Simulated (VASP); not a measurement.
# BP (I-4m2) in VASP: notebook

The runs below take BP through single point, with PBE.

Program: VASP 6.6.1. These are calculated values, not measurements. Logs are shortened: lines on timing, memory, paths and dates and some standing lists are left out, and cuts for length are marked.

## (1) The cell of the first run

The structure is tetragonal, space group I-4m2 (No. 119). Conventional cell: a = 3.209 Å, b = 3.209 Å, c = 4.561 Å, α = 90.00°, β = 90.00°, γ = 90.00°. B (site symmetry -4m2) has 4 P at 1.97 Å within 2.6 Å. Within 2.6 Å of P (site symmetry -4m2) lie 4 B at 1.97 Å.

## (2) Single point, PBE

File INCAR:

```
SYSTEM = BP
ALGO = Normal ; EDIFF = 1E-6
ENCUT = 500 ; GGA = PE
GGA_COMPAT = .FALSE. ; ISIF = 2
ISMEAR = 0 ; LASPH = .TRUE.
LCHARG = .FALSE. ; LREAL = .FALSE.
LWAVE = .FALSE. ; NBANDS = 11
NELM = 120 ; PREC = Accurate
SIGMA = 0.05
```

File KPOINTS:

```
k-points
0
G
  8 8 8
  0 0 0
```

File POSCAR:

```
BP
1.0
    0.0000000000      2.2690000000      2.2803450000
    2.2690000000      0.0000000000      2.2803450000
    2.2690000000      2.2690000000      0.0000000000
B P
1 1
Direct
    0.0000000000      0.0000000000      0.0000000000
    0.2500000000      0.2500000000      0.2500000000
```

Potentials or basis: VASP PAW PBE potentials, release 64 (B, P).

Started as:

```bash
$ cat potpaw_PBE.64/B/POTCAR potpaw_PBE.64/P/POTCAR > POTCAR
$ mpirun -np 1 vasp_std > vasp.out
```

OUTCAR:

```text
SYSTEM = BP
   EDIFF = 1E-6
   ENCUT = 500
   GGA = PE
   ISIF = 2
   ISMEAR = 0
   LASPH = .TRUE.
   LREAL = .FALSE.
   NELM = 120
   PREC = Accurate

 ion  position               nearest neighbor table
   1  0.000  0.000  0.000-   2 1.97   2 1.97   2 1.97   2 1.97
   2  0.250  0.250  0.250-   1 1.97   1 1.97   1 1.97   1 1.97

  LATTYP: Found a body centered tetragonal cell.
 ALAT       =     3.2088505730
 C/A-ratio  =     1.4212846302

  Lattice vectors:

 A1 = (  -2.2690000000,   0.0000000000,   2.2803450000)
 A2 = (   2.2690000000,   0.0000000000,   2.2803450000)
 A3 = (   0.0000000000,   2.2690000000,  -2.2803450000)

Analysis of symmetry for initial positions (statically):
=====================================================================
 Subroutine PRICEL returns:
 Original cell was already a primitive cell.

 Routine SETGRP: Setting up the symmetry group for a
 body centered tetragonal supercell.

 Subroutine GETGRP returns: Found  8 space group operations
 (whereof  8 operations were pure point group operations)
 out of a pool of 16 trial point group operations.

The static configuration has the point symmetry D_2d.

Analysis of symmetry for dynamics (positions and initial velocities):
=====================================================================
 Subroutine PRICEL returns:
 Original cell was already a primitive cell.

 Routine SETGRP: Setting up the symmetry group for a
 body centered tetragonal supercell.

 Subroutine GETGRP returns: Found  8 space group operations
 (whereof  8 operations were pure point group operations)
 out of a pool of 16 trial point group operations.

The dynamic configuration has the point symmetry D_2d.

 Subroutine INISYM returns: Found  8 space group operations
 (whereof  8 operations are pure point group operations),
 and found     1 'primitive' translations

----------------------------------------------------------------------------------------

                                     Primitive cell

  volume of cell :      23.4801

  direct lattice vectors                    reciprocal lattice vectors
     0.000000000  2.269000000  2.280345000    -0.220361393  0.220361393  0.219265067
     2.269000000  0.000000000  2.280345000     0.220361393 -0.220361393  0.219265067
     2.269000000  2.269000000  0.000000000     0.220361393  0.220361393 -0.219265067

  length of vectors
     3.216882702  3.216882702  3.208850573     0.381045216  0.381045216  0.381045216

  position of ions in fractional coordinates (direct lattice)
     0.000000000  0.000000000  0.000000000
     0.250000000  0.250000000  0.250000000

  ion indices of the primitive-cell ions
   primitive index   ion index
                 1           1
                 2           2

----------------------------------------------------------------------------------------

 KPOINTS: k-points

Automatic generation of k-mesh.
 Grid dimensions read from file:
 generate k-points for:    8    8    8

 Generating k-lattice:

  Cartesian coordinates                     Fractional coordinates (reciprocal lattice)
    -0.027545174  0.027545174  0.027408133     0.125000000  0.000000000  0.000000000
     0.027545174 -0.027545174  0.027408133     0.000000000  0.125000000  0.000000000
     0.027545174  0.027545174 -0.027408133     0.000000000  0.000000000  0.125000000

  Length of vectors
     0.047630652  0.047630652  0.047630652

  Shift w.r.t. Gamma in fractional coordinates (k-lattice)
     0.000000000  0.000000000  0.000000000

 Subroutine IBZKPT returns following result:
 ===========================================

 Found     59 irreducible k-points:

 Following reciprocal coordinates:
            Coordinates               Weight
  0.000000  0.000000  0.000000      1.000000
  0.125000  0.000000  0.000000      8.000000
  0.250000  0.000000  0.000000      8.000000
  0.375000  0.000000  0.000000      8.000000
  0.500000  0.000000  0.000000      4.000000
  0.125000  0.125000  0.000000      2.000000
[... 16 lines left out ...]
  0.250000  0.000000  0.125000     16.000000
  0.375000  0.000000  0.125000     16.000000
 [... further k-points ...]
   k-points           NKPTS =     59   k-points in BZ     NKDIM =     59   number of bands    NBANDS=     11
   number of dos      NEDOS =    301   number of ions     NIONS =      2
   total plane-waves  NPLWV =  13824
   dimension x,y,z NGX =    24 NGY =   24 NGZ =   24
   dimension x,y,z NGXF=    48 NGYF=   48 NGZF=   48
   ions per type =               1   1
   NGX,Y,Z   is equivalent  to a cutoff of  12.40, 12.40, 12.43 a.u.
   NGXF,Y,Z  is equivalent  to a cutoff of  24.81, 24.81, 24.87 a.u.
 SYSTEM =  BP
   PREC   = accura    normal or accurate (medium, high low for compatibility)
   ISTART =      0    job   : 0-new  1-cont  2-samecut
   ICHARG =      2    charge: 1-file 2-atom 10-const
   ISPIN  =      1    spin polarized calculation?
   LNONCOLLINEAR =      F non collinear calculations
   LSORBIT =      F    spin-orbit coupling
   LASPH  =      T    aspherical Exc in radial PAW
   ENCUT  =  500.0 eV  36.75 Ry    6.06 a.u.   5.87  5.87  5.85*2*pi/ulx,y,z
   NELM   =    120;   NELMIN=  2; NELMDL= -5     # of ELM steps
   EDIFF  = 0.1E-05   stopping-criterion for ELM
   LREAL  =      F    real-space projection
   EDIFFG = 0.1E-04   stopping-criterion for IOM
   NSW    =      0    number of steps for IOM
   IBRION =     -1    ionic relax: 0-MD 1-quasi-New 2-CG
   NFREE  =      0    steps in history (QN), initial steepest desc. (CG)
   ISIF   =      2    stress and relaxation
   ISYM   =      2    0-nonsym 1-usesym 2-fastsym
   POTIM  = 0.5000    time-step for ionic-motion
   TEBEG  =    0.0;   TEEND  =   0.0 temperature during run
   PSTRESS=    0.0 pullay stress
   NELECT =       8.0000    total number of electrons
   NUPDOWN=      -1.0000    fix difference up-down
   EMIN   =  10.00;   EMAX   =-10.00  energy-range for DOS
   EFERMI =   0.00;   METHOD = LEGACY
   ISMEAR =     0;   SIGMA  =   0.05  broadening in eV -4-tet -1-fermi 0-gaus
   EFERMI_NEDOS =   21; number of points for ismear=-14 and -15
   IALGO  =     38    algorithm
   IMIX   =      4    mixing-type and parameters
     AMIX     =   0.40;   BMIX     =  1.00
     AMIX_MAG =   1.60;   BMIX_MAG =  1.00
  volume/ion in A,a.u.               =      11.74        79.23
  Fermi-wavevector in a.u.,A,eV,Ry     =   1.143418  2.160746 17.788317  1.307404
  Thomas-Fermi vector in A             =   2.280113
   LORBIT       =      0    0 simple, 1 ext, 2 COOP (PROOUT), +10 PAW based schemes
   GGA     = PE    functional components
   LHFCALC =     F    Hartree Fock is set to
   AEXX    =    0.0000 exact exchange contribution
   IVDW    =     0    specifies the selected vdW correction
   LEPSILON=     F    determine dielectric tensor
   LRPA    =     F    only Hartree local field effects (RPA)
 non-spin polarized calculation
 Gauss-broadening in eV      SIGMA  =   0.05
  energy-cutoff  :      500.00
  volume of cell :       23.48
 maximum number of plane-waves:       609
   NGX = 11   NGY = 11   NGZ = 11

 number of electron       8.0000000 magnetization

 Free energy of the ion-electron system (eV)
  ---------------------------------------------------
  ext. energy  EPLUGINS =         0.00000000
  ---------------------------------------------------
  free energy    TOTEN  =       -12.92837161 eV

  energy without entropy =      -12.92837161  energy(sigma->0) =      -12.92837161

 E-fermi :   7.6246     XC(G=0): -10.8854

 val. band max:        7.3913132075   @ k =   0.0000   0.0000   0.0000
 cond. band min:       8.6289500745   @ k =   0.3750   0.0000   0.3750
 fundamental gap:      1.2376368670
 Fermi energy:         7.6245979193

 k-point     1 :       0.0000    0.0000    0.0000
  band No.  band energies     occupation
      1      -8.0413      2.00000
      2       7.3423      2.00000
      3       7.3913      2.00000
      4       7.3913      2.00000
      5      10.7587      0.00000
      6      10.7587      0.00000
      7      10.7869      0.00000
      8      14.6731      0.00000
      9      18.8539      0.00000
     10      19.4228      0.00000
     11      19.5544      0.00000

 k-point     2 :       0.1250    0.0000    0.0000
  band No.  band energies     occupation
      1      -7.7614      2.00000
      2       5.5253      2.00000
      3       6.9299      2.00000
      4       6.9676      2.00000
      5      11.2877      0.00000
      6      11.3508      0.00000
      7      11.3722      0.00000
      8      15.4686      0.00000
      9      18.5360      0.00000
     10      18.6351      0.00000
     11      19.6848      0.00000

 k-point     3 :       0.2500    0.0000    0.0000
  band No.  band energies     occupation
      1      -6.9406      2.00000
      2       2.5438      2.00000
      3       6.2374      2.00000
      4       6.2868      2.00000
      5      11.3504      0.00000
      6      12.1229      0.00000
      7      12.1341      0.00000
      8      16.9381      0.00000
      9      18.3103      0.00000
     10      18.3437      0.00000
     11      20.3801      0.00000

 k-point     4 :       0.3750    0.0000    0.0000
  band No.  band energies     occupation
      1      -5.6856      2.00000
      2      -0.1700      2.00000
      3       5.7565      2.00000
      4       5.8163      2.00000
      5      11.1935      0.00000
      6      12.1709      0.00000
      7      12.2098      0.00000
      8      17.5157      0.00000
      9      19.9604      0.00000
     10      19.9900      0.00000
     11      21.1523      0.00000

 k-point     5 :       0.5000    0.0000    0.0000
  band No.  band energies     occupation
      1      -4.7365      2.00000
      2      -1.6229      2.00000
      3       5.5915      2.00000
      4       5.6554      2.00000
      5      11.1231      0.00000
      6      12.0642      0.00000
      7      12.1093      0.00000
      8      17.4844      0.00000
      9      21.9377      0.00000
     10      21.9839      0.00000
     11      22.1711      0.00000
[... 211 lines left out ...]
 k-point    21 :       0.5000    0.5000    0.0000
  band No.  band energies     occupation
      1      -3.2451      2.00000
      2      -1.2119      2.00000
      3       3.3128      2.00000
      4       3.3128      2.00000
      5       8.7534      0.00000
      6       9.0848      0.00000
      7      19.4533      0.00000
      8      19.4533      0.00000
      9      22.5102      0.00000
     10      24.1155      0.00000
     11      25.3026      0.00000

 k-point    22 :       0.1250    0.0000    0.1250
  band No.  band energies     occupation
      1      -7.6666      2.00000
      2       6.1797      2.00000
      3       6.2088      2.00000
      4       6.2108      2.00000
      5      10.1360      0.00000
      6      12.3250      0.00000
      7      12.3841      0.00000
      8      14.9364      0.00000
      9      17.7653      0.00000
     10      19.8613      0.00000
     11      20.0434      0.00000

 k-point    23 :       0.2500    0.0000    0.1250
  band No.  band energies     occupation
      1      -7.0227      2.00000
      2       3.5874      2.00000
      3       5.4570      2.00000
      4       5.8679      2.00000
      5      10.4249      0.00000
      6      13.0036      0.00000
      7      13.4164      0.00000
      8      14.4638      0.00000
      9      18.6093      0.00000
     10      19.8823      0.00000
     11      21.2630      0.00000

 k-point    24 :       0.3750    0.0000    0.1250
  band No.  band energies     occupation
      1      -5.8927      2.00000
      2       0.8172      2.00000
      3       5.0575      2.00000
      4       5.1020      2.00000
      5      10.8731      0.00000
      6      13.0224      0.00000
      7      13.5403      0.00000
      8      15.2452      0.00000
      9      19.7727      0.00000
     10      21.0567      0.00000
     11      21.8127      0.00000

 [... further k-points ...]

------------------------ aborting loop because EDIFF is reached ----------------------------------------

  FORCE on cell =-STRESS in cart. coord.  units (eV):
  Direction    XX          YY          ZZ          XY          YZ          ZX
  --------------------------------------------------------------------------------------
  -------------------------------------------------------------------------------------
  Total        0.0794972      0.0794972     -0.1166530      0.0000000     -0.0000000      0.0000000
  in kB        5.4245418      5.4245418     -7.9598891      0.0000000     -0.0000000      0.0000000
  external PRESSURE =       0.9630648 kB  Pullay stress =       0.0000000 kB

 VOLUME and BASIS-vectors are now :
 -----------------------------------------------------------------------------
  energy-cutoff  :      500.00
  volume of cell :       23.48
      direct lattice vectors                 reciprocal lattice vectors
     0.000000000  2.269000000  2.280345000    -0.220361393  0.220361393  0.219265067
     2.269000000  0.000000000  2.280345000     0.220361393 -0.220361393  0.219265067
     2.269000000  2.269000000  0.000000000     0.220361393  0.220361393 -0.219265067

 POSITION                                       TOTAL-FORCE (eV/Angst)
 -----------------------------------------------------------------------------------
      0.00000      0.00000      0.00000         0.000000      0.000000      0.000000
      1.13450      1.13450      1.14017        -0.000000     -0.000000     -0.000000
 -----------------------------------------------------------------------------------
    total drift:                                0.000000      0.000000      0.000000

  FREE ENERGIE OF THE ION-ELECTRON SYSTEM (eV)
  ---------------------------------------------------
  free  energy   TOTEN  =       -12.9283716065 eV

  energy  without entropy=      -12.9283716065  energy(sigma->0) =      -12.92837161
```

It took 6.9 s on 1 thread of Intel Xeon (Emerald Rapids), shared host; peak memory 0.14 GiB.

Results:

| Property | Result |
| --- | --- |
| Free energy | -12.9284 eV |
| Pressure | 0.1 GPa |
| Band gap on the k mesh | 1.24 eV (least direct gap 3.37 eV) |

Stress tensor (GPa, compression positive):
```
 0.54  0.00  0.00
 0.00  0.54  0.00
 0.00  0.00 -0.80
```

Levels at points of the mesh, in eV from the valence-band top:
```csv
k point,band 1,band 2,band 3,band 4,band 5,band 6,band 7,band 8,band 9
"(0.00, 0.00, 0.00)",-15.43,-0.05,0.00,0.00,3.37,3.37,3.40,7.28,11.46
"(0.50, 0.00, 0.00)",-12.13,-9.01,-1.80,-1.74,3.73,4.67,4.72,10.09,14.55
"(0.50, 0.50, 0.00)",-10.64,-8.60,-4.08,-4.08,1.36,1.69,12.06,12.06,15.12
"(0.50, 0.00, 0.50)",-10.59,-8.56,-4.13,-4.12,1.31,1.62,12.01,12.11,15.17
```

A k mesh can miss the band edges.

(Part 1 of 2 ends here.)
